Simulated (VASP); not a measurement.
# Si2GeN4 (Pm) in VASP: single point with PBE

Aim: the single point of Si2GeN4 with PBE.

Program: VASP 6.6.1. These are calculated values, not measurements. Logs are shortened: lines on timing, memory, paths and dates and some standing lists are left out, and cuts for length are marked.

## Step 1: The cell of the first run

Symmetry: Pm, No. 6, monoclinic system. The conventional cell has a = 7.727 Å, b = 2.962 Å, c = 7.751 Å, α = 90.00°, β = 119.69°, γ = 90.00°. Si (site symmetry m) has 4 N at 1.73 to 1.76 Å within 2.3 Å. Within 2.3 Å of Si (site symmetry m) lie 4 N at 1.73 to 1.76 Å. Within 2.3 Å of Si (site symmetry m) lie 4 N at 1.74 to 1.75 Å. Si (site symmetry m) has 4 N at 1.72 to 1.74 Å within 2.3 Å. Ge (site symmetry m) has 4 N at 1.81 to 1.83 Å within 2.4 Å. Ge (site symmetry m) has 4 N at 1.80 to 1.85 Å within 2.4 Å. N (site symmetry m) has 3 Si at 1.72 to 1.74 Å within 2.3 Å. Within 2.3 Å of N (site symmetry m) lie 1 Si at 1.73 Å and 2 Ge at 1.82 to 1.83 Å.

## Step 2: Single point, PBE

INCAR

```
SYSTEM = Si2GeN4
ALGO = Normal
EDIFF = 1E-6
ENCUT = 520
GGA = PE
ISIF = 2
ISMEAR = -1
LASPH = .True.
LCHARG = .False.
LREAL = .False.
LWAVE = .False.
NBANDS = 55
NELM = 60
PREC = Accurate
SIGMA = 0.02
```

KPOINTS

```
k-points
0
Gamma
  4 8 4
  0 0 0
```

POSCAR

```
Si2GeN4
1.0
    7.7512065623      0.0000000000     -0.0279376728
    0.0000000000      2.9618578603      0.0000000000
   -3.8997904807      0.0000000000      6.7261356854
Si Ge N
4 2 8
Direct
    0.5917752804      0.5000000000      0.8291933394
    0.8269360675      0.0000000000      0.2290767153
    0.2299673716      0.5000000000      0.4095671679
    0.1770293986      0.5000000000      0.7624892086
    0.7716603958      0.0000000000      0.5984482724
    0.4007881431      0.0000000000      0.1712974256
    0.3352811155      0.5000000000      0.6670051240
    0.6722401499      0.0000000000      0.3297383124
    0.7018089345      0.5000000000      0.6834771857
    0.6659683128      0.0000000000      0.9704566779
    0.0417564261      0.0000000000      0.6953395188
    0.9690001884      0.5000000000      0.2959275193
    0.2982128484      0.0000000000      0.3401274657
    0.3175753677      0.5000000000      0.0178560667
```

Potentials or basis: VASP PAW PBE potentials, release 64 (Si, Ge_d, N).

On the command line:

```
cat potpaw_PBE.64/Si/POTCAR potpaw_PBE.64/Ge_d/POTCAR potpaw_PBE.64/N/POTCAR > POTCAR
mpirun -np 1 vasp_std > vasp.out
```

OUTCAR:

```text
SYSTEM = Si2GeN4
   EDIFF = 1E-6
   ENCUT = 520
   GGA = PE
   ISIF = 2
   ISMEAR = -1
   LASPH = .True.
   LREAL = .False.
   NELM = 60
   PREC = Accurate

 ion  position               nearest neighbor table
   1  0.592  0.500  0.829-   9 1.73   7 1.74  10 1.76  10 1.76   4 2.99   3 3.05   2 3.08   2 3.08

   2  0.827  0.000  0.229-   8 1.73  10 1.75  12 1.76  12 1.76   1 3.08   1 3.08   3 3.08   3 3.08

   3  0.230  0.500  0.410-   7 1.74  13 1.75  13 1.75  12 1.75   4 2.97   1 3.05   2 3.08   2 3.08

   4  0.177  0.500  0.762-  14 1.72   7 1.72  11 1.74  11 1.74   3 2.97   1 2.99
   5  0.772  0.000  0.598-   9 1.81   9 1.81   8 1.83  11 1.83
   6  0.401  0.000  0.171-  14 1.80  14 1.80   8 1.82  13 1.85
   7  0.335  0.500  0.667-   4 1.72   1 1.74   3 1.74
   8  0.672  0.000  0.330-   2 1.73   6 1.82   5 1.83
   9  0.702  0.500  0.683-   1 1.73   5 1.81   5 1.81
  10  0.666  0.000  0.970-   2 1.75   1 1.76   1 1.76
  11  0.042  0.000  0.695-   4 1.74   4 1.74   5 1.83
  12  0.969  0.500  0.296-   3 1.75   2 1.76   2 1.76
  13  0.298  0.000  0.340-   3 1.75   3 1.75   6 1.85
  14  0.318  0.500  0.018-   4 1.72   6 1.80   6 1.80

  LATTYP: Found a simple monoclinic cell.
 ALAT       =     7.7265297805
 B/A-ratio  =     0.3833361088
 C/A-ratio  =     1.0032002892
 COS(beta)  =    -0.4953386600

  Lattice vectors:

 A1 = (   3.8514160816,   0.0000000000,   6.6981980126)
 A2 = (   0.0000000000,   2.9618578603,   0.0000000000)
 A3 = (  -7.7512065623,   0.0000000000,   0.0279376728)

Analysis of symmetry for initial positions (statically):
=====================================================================
 Subroutine PRICEL returns:
 Original cell was already a primitive cell.

 Routine SETGRP: Setting up the symmetry group for a
 simple monoclinic supercell.

 Subroutine GETGRP returns: Found  2 space group operations
 (whereof  2 operations were pure point group operations)
 out of a pool of  4 trial point group operations.

The static configuration has the point symmetry C_1h.

Analysis of symmetry for dynamics (positions and initial velocities):
=====================================================================
 Subroutine PRICEL returns:
 Original cell was already a primitive cell.

 Routine SETGRP: Setting up the symmetry group for a
 simple monoclinic supercell.

 Subroutine GETGRP returns: Found  2 space group operations
 (whereof  2 operations were pure point group operations)
 out of a pool of  4 trial point group operations.

The dynamic configuration has the point symmetry C_1h.

 Subroutine INISYM returns: Found  2 space group operations
 (whereof  2 operations are pure point group operations),
 and found     1 'primitive' translations

----------------------------------------------------------------------------------------

                                     Primitive cell

  volume of cell :     154.0957

  direct lattice vectors                    reciprocal lattice vectors
     7.751206562  0.000000000 -0.027937673     0.129282342  0.000000000  0.074957460
     0.000000000  2.961857860  0.000000000     0.000000000  0.337625925  0.000000000
    -3.899790481  0.000000000  6.726135685     0.000536987  0.000000000  0.148985121

  length of vectors
     7.751256910  2.961857860  7.774912672     0.149440773  0.337625925  0.148986088

  position of ions in fractional coordinates (direct lattice)
     0.591775280  0.500000000  0.829193339
     0.826936067  0.000000000  0.229076715
     0.229967372  0.500000000  0.409567168
     0.177029399  0.500000000  0.762489209
     0.771660396  0.000000000  0.598448272
     0.400788143  0.000000000  0.171297426
     0.335281116  0.500000000  0.667005124
     0.672240150  0.000000000  0.329738312
     0.701808935  0.500000000  0.683477186
     0.665968313  0.000000000  0.970456678
     0.041756426  0.000000000  0.695339519
     0.969000188  0.500000000  0.295927519
     0.298212848  0.000000000  0.340127466
     0.317575368  0.500000000  0.017856067

  ion indices of the primitive-cell ions
   primitive index   ion index
                 1           1
                 2           2
                 3           3
                 4           4
                 5           5
                 6           6
                 7           7
                 8           8
                 9           9
                10          10
                11          11
                12          12
                13          13
                14          14

----------------------------------------------------------------------------------------

 KPOINTS: k-points

Automatic generation of k-mesh.
 Grid dimensions read from file:
 generate k-points for:    4    8    4

 Generating k-lattice:

  Cartesian coordinates                     Fractional coordinates (reciprocal lattice)
     0.032320585  0.000000000  0.018739365     0.250000000  0.000000000  0.000000000
     0.000000000  0.042203241  0.000000000     0.000000000  0.125000000  0.000000000
     0.000134247  0.000000000  0.037246280     0.000000000  0.000000000  0.250000000

  Length of vectors
     0.037360193  0.042203241  0.037246522

  Shift w.r.t. Gamma in fractional coordinates (k-lattice)
     0.000000000  0.000000000  0.000000000

 Subroutine IBZKPT returns following result:
 ===========================================

 Found     50 irreducible k-points:

 Following reciprocal coordinates:
            Coordinates               Weight
  0.000000  0.000000  0.000000      1.000000
  0.250000  0.000000  0.000000      2.000000
  0.500000  0.000000  0.000000      1.000000
  0.000000  0.125000  0.000000      2.000000
  0.250000  0.125000  0.000000      4.000000
  0.500000  0.125000  0.000000      2.000000
[... 16 lines left out ...]
 -0.250000  0.125000  0.250000      4.000000
  0.000000  0.250000  0.250000      4.000000
 [... further k-points ...]
   k-points           NKPTS =     50   k-points in BZ     NKDIM =     50   number of bands    NBANDS=     55
   number of dos      NEDOS =    301   number of ions     NIONS =     14
   total plane-waves  NPLWV =  86400
   dimension x,y,z NGX =    60 NGY =   24 NGZ =   60
   dimension x,y,z NGXF=   120 NGYF=   48 NGZF=  120
   ions per type =               4   2   8
   NGX,Y,Z   is equivalent  to a cutoff of  12.87, 13.47, 12.83 a.u.
   NGXF,Y,Z  is equivalent  to a cutoff of  25.74, 26.94, 25.66 a.u.
 SYSTEM =  Si2GeN4
   PREC   = accura    normal or accurate (medium, high low for compatibility)
   ISTART =      0    job   : 0-new  1-cont  2-samecut
   ICHARG =      2    charge: 1-file 2-atom 10-const
   ISPIN  =      1    spin polarized calculation?
   LNONCOLLINEAR =      F non collinear calculations
   LSORBIT =      F    spin-orbit coupling
   LASPH  =      T    aspherical Exc in radial PAW
   ENCUT  =  520.0 eV  38.22 Ry    6.18 a.u.  14.41  5.51 14.46*2*pi/ulx,y,z
   NELM   =     60;   NELMIN=  2; NELMDL= -5     # of ELM steps
   EDIFF  = 0.1E-05   stopping-criterion for ELM
   LREAL  =      F    real-space projection
   EDIFFG = 0.1E-04   stopping-criterion for IOM
   NSW    =      0    number of steps for IOM
   IBRION =     -1    ionic relax: 0-MD 1-quasi-New 2-CG
   NFREE  =      0    steps in history (QN), initial steepest desc. (CG)
   ISIF   =      2    stress and relaxation
   ISYM   =      2    0-nonsym 1-usesym 2-fastsym
   POTIM  = 0.5000    time-step for ionic-motion
   TEBEG  =    0.0;   TEEND  =   0.0 temperature during run
   PSTRESS=    0.0 pullay stress
   NELECT =      84.0000    total number of electrons
   NUPDOWN=      -1.0000    fix difference up-down
   EMIN   =  10.00;   EMAX   =-10.00  energy-range for DOS
   EFERMI =   0.00;   METHOD = LEGACY
   ISMEAR =    -1;   SIGMA  =   0.02  broadening in eV -4-tet -1-fermi 0-gaus
   EFERMI_NEDOS =   21; number of points for ismear=-14 and -15
   IALGO  =     38    algorithm
   IMIX   =      4    mixing-type and parameters
     AMIX     =   0.40;   BMIX     =  1.00
     AMIX_MAG =   1.60;   BMIX_MAG =  1.00
  volume/ion in A,a.u.               =      11.01        74.28
  Fermi-wavevector in a.u.,A,eV,Ry     =   1.337327  2.527182 24.333263  1.788444
  Thomas-Fermi vector in A             =   2.465885
   LORBIT       =      0    0 simple, 1 ext, 2 COOP (PROOUT), +10 PAW based schemes
   GGA     = PE    functional components
   LHFCALC =     F    Hartree Fock is set to
   AEXX    =    0.0000 exact exchange contribution
   IVDW    =     0    specifies the selected vdW correction
   LEPSILON=     F    determine dielectric tensor
   LRPA    =     F    only Hartree local field effects (RPA)
 non-spin polarized calculation
  energy-cutoff  :      520.00
  volume of cell :      154.10
 maximum number of plane-waves:      4185
 NGX is ok and might be reduce to    60
   NGX = 29   NGY = 11   NGZ = 29

 number of electron      84.0000012 magnetization

 Free energy of the ion-electron system (eV)
  ---------------------------------------------------
  ext. energy  EPLUGINS =         0.00000000
  ---------------------------------------------------
  free energy    TOTEN  =      -107.52189178 eV

  energy without entropy =     -107.52189178  energy(sigma->0) =     -107.52189178

 E-fermi :   6.6345     XC(G=0): -10.8521

 val. band max:        6.1784497696   @ k =   0.0000   0.1250   0.0000
 cond. band min:       9.9369417562   @ k =   0.0000   0.0000   0.0000
 fundamental gap:      3.7584919866
 Fermi energy:         6.6345370619

 k-point     1 :       0.0000    0.0000    0.0000
  band No.  band energies     occupation
      1     -18.2941      2.00000
      2     -18.2741      2.00000
      3     -18.1874      2.00000
      4     -18.1363      2.00000
      5     -18.1326      2.00000
      6     -18.1206      2.00000
[... 46 lines left out ...]
     53      14.6125      0.00000
     54      15.2825      0.00000
[... 1309 lines left out ...]
     53      14.0395      0.00000
     54      14.1495      0.00000

 [... further k-points ...]

 [bands above 54 left out]

------------------------ aborting loop because EDIFF is reached ----------------------------------------

  FORCE on cell =-STRESS in cart. coord.  units (eV):
  Direction    XX          YY          ZZ          XY          YZ          ZX
  --------------------------------------------------------------------------------------
  -------------------------------------------------------------------------------------
  Total        5.2379210      5.4685322      5.2065355      0.0000000      0.0000000     -0.0496144
  in kB       54.4601583     56.8578886     54.1338339      0.0000000      0.0000000     -0.5158550
  external PRESSURE =      55.1506270 kB  Pullay stress =       0.0000000 kB

 VOLUME and BASIS-vectors are now :
 -----------------------------------------------------------------------------
  energy-cutoff  :      520.00
  volume of cell :      154.10
      direct lattice vectors                 reciprocal lattice vectors
     7.751206562  0.000000000 -0.027937673     0.129282342  0.000000000  0.074957460
     0.000000000  2.961857860  0.000000000     0.000000000  0.337625925  0.000000000
    -3.899790481  0.000000000  6.726135685     0.000536987  0.000000000  0.148985121

 POSITION                                       TOTAL-FORCE (eV/Angst)
 -----------------------------------------------------------------------------------
      1.35329      1.48093      5.56073        -0.032724      0.000000      0.051251
      5.51640      0.00000      1.51770         0.038211      0.000000      0.043310
      0.18530      1.48093      2.74838         0.025993      0.000000     -0.004100
     -1.60136      1.48093      5.12366        -0.016258      0.000000     -0.043843
      3.64748      0.00000      4.00369        -0.056851      0.000000      0.005711
      2.43857      0.00000      1.14097         0.001945      0.000000     -0.025114
     -0.00235      1.48093      4.47700         0.020968      0.000000     -0.011017
      3.92476      0.00000      2.19908         0.080739      0.000000     -0.031919
      2.77445      1.48093      4.57755        -0.099593      0.000000      0.087743
      1.37748      0.00000      6.50882         0.005867      0.000000      0.024725
     -2.38802      0.00000      4.67578         0.053985      0.000000     -0.007105
      6.35687      1.48093      1.96338         0.032619      0.000000     -0.006010
      0.98508      0.00000      2.27941        -0.027957      0.000000      0.035607
      2.39196      1.48093      0.11123        -0.026945      0.000000     -0.119240
 -----------------------------------------------------------------------------------
    total drift:                               -0.000346      0.000000     -0.000579

  FREE ENERGIE OF THE ION-ELECTRON SYSTEM (eV)
  ---------------------------------------------------
  free  energy   TOTEN  =      -107.5218917846 eV

  energy  without entropy=     -107.5218917846  energy(sigma->0) =     -107.52189178
```

It took 15 min on 1 thread of AMD EPYC 7R43 (Zen 3), shared host; peak memory 0.43 GiB.

What came out:

- Free energy: -107.5219 eV
- Pressure: 5.5 GPa
- Largest force: 0.133 eV/Å
- Band gap on the k mesh: 3.76 eV (least direct gap 3.82 eV)

Forces in eV/Å, atoms in the order of the input:
```
Si  -0.033  0.000  0.051
Si   0.038  0.000  0.043
Si   0.026  0.000 -0.004
Si  -0.016  0.000 -0.044
Ge  -0.057  0.000  0.006
Ge   0.002  0.000 -0.025
N    0.021  0.000 -0.011
N    0.081  0.000 -0.032
N   -0.100  0.000  0.088
N    0.006  0.000  0.025
N    0.054  0.000 -0.007
N    0.033  0.000 -0.006
N   -0.028  0.000  0.036
N   -0.027  0.000 -0.119
```

Stress tensor (GPa, compression positive):
```
 5.45  0.00 -0.05
 0.00  5.69  0.00
-0.05  0.00  5.41
```

Caveat: the cell stands under pressure.
